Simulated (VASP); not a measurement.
SnSe2: relaxation of shape and atoms at fixed volume with PBE

SnSe2:

```xyz
3
Lattice="3.9087 0.0032 -0.0028 1.9517 3.3869 0.0260 1.8884 0.6905 7.6890" Properties=species:S:1:pos:R:3 pbc="T T T"
Sn    0.0000    0.0000    0.0000
Se    5.7941    2.9633    6.0949
Se    1.9547    1.1173    1.6173
```

```yaml
Program: VASP 6.6.1
Task: relaxation of shape and atoms at fixed volume
Functional: PBE
Potentials_or_basis: VASP PAW PBE potentials, release 64 (Sn_d, Se)
Cutoff: 600 eV
k_mesh: 8 × 8 × 4
Occupations: gaussian, width 0.02 eV
Spin: no spin polarisation
Dipole_correction: no
Further_INCAR_settings: ALGO = Normal; EDIFF = 1e-06; IBRION = 2; EDIFFG = -0.01; NSW = 50; ISIF = 4
```

| Item | Value |
| --- | --- |
| Energy gained by relaxing | 3.6 meV/atom |
| Ionic steps | 7 |
| Pressure after relaxing | -0.1 GPa |
| Band gap on the k mesh | 0.71 eV (least direct gap 1.02 eV) |

Forces in eV/Å, atoms in the order of the input:
```
Sn   0.000  0.000  0.000
Se   0.000  0.000  0.003
Se   0.000  0.000 -0.003
```

Step by step:
| step | energy change (eV) | largest force (eV/Å) | pressure (GPa) | volume (Å³) |
| --- | --- | --- | --- | --- |
| 1 | 0.0000 | 0.2219 | -1.28 | 101.68 |
| 2 | -0.0040 | 0.1396 | -1.01 | 101.68 |
| 3 | -0.0072 | 0.0066 | -0.52 | 101.68 |
| 4 | -0.0097 | 0.0069 | -0.33 | 101.68 |
| 5 | -0.0108 | 0.0219 | -0.14 | 101.68 |
| 6 | -0.0108 | 0.0231 | -0.13 | 101.68 |
| 7 | -0.0108 | 0.0029 | -0.06 | 101.68 |

Final structure:
```yaml
crystal:
  lattice:
    - [3.87247, 0.00315, -0.00289]
    - [1.93358, 3.35528, 0.02561]
    - [1.87083, 0.68219, 7.83375]
  atoms:
    - { symbol: Sn, position: [0.00000, 0.00000, 0.00000] }
    - { symbol: Se, position: [0.74226, 0.71184, 0.79618] }
    - { symbol: Se, position: [0.25774, 0.28816, 0.20382] }
```

Levels at points of the mesh, in eV from the valence-band top:
| k point | band 11 | band 12 | band 13 | band 14 | band 15 | band 16 |
| --- | --- | --- | --- | --- | --- | --- |
| (0.00, 0.00, 0.00) | -0.47 | -0.10 | -0.09 | 1.26 | 3.06 | 4.55 |
| (0.50, 0.00, 0.00) | -2.15 | -0.76 | -0.33 | 0.84 | 4.11 | 5.57 |
| (0.00, 0.50, 0.00) | -2.15 | -0.73 | -0.33 | 0.85 | 4.05 | 5.71 |
| (0.50, 0.50, 0.00) | -2.15 | -0.56 | -0.31 | 0.71 | 3.98 | 5.40 |
| (0.00, 0.00, 0.50) | -0.47 | -0.09 | -0.09 | 1.73 | 3.01 | 4.55 |
| (0.50, 0.00, 0.50) | -2.15 | -0.56 | -0.31 | 0.71 | 3.99 | 5.37 |
| (0.00, 0.50, 0.50) | -2.15 | -0.59 | -0.31 | 0.71 | 4.05 | 5.25 |
| (0.50, 0.50, 0.50) | -2.15 | -0.76 | -0.33 | 0.84 | 4.12 | 5.53 |

Run time: 22 min on 1 thread of Intel Xeon 8259CL, with other jobs on the host, peak memory 0.47 GiB.

Caveat: semilocal functionals underestimate gaps, and a narrow one can read as zero; spin-orbit coupling is left out, which moves the levels of the heavy elements. A k mesh can miss the band edges.
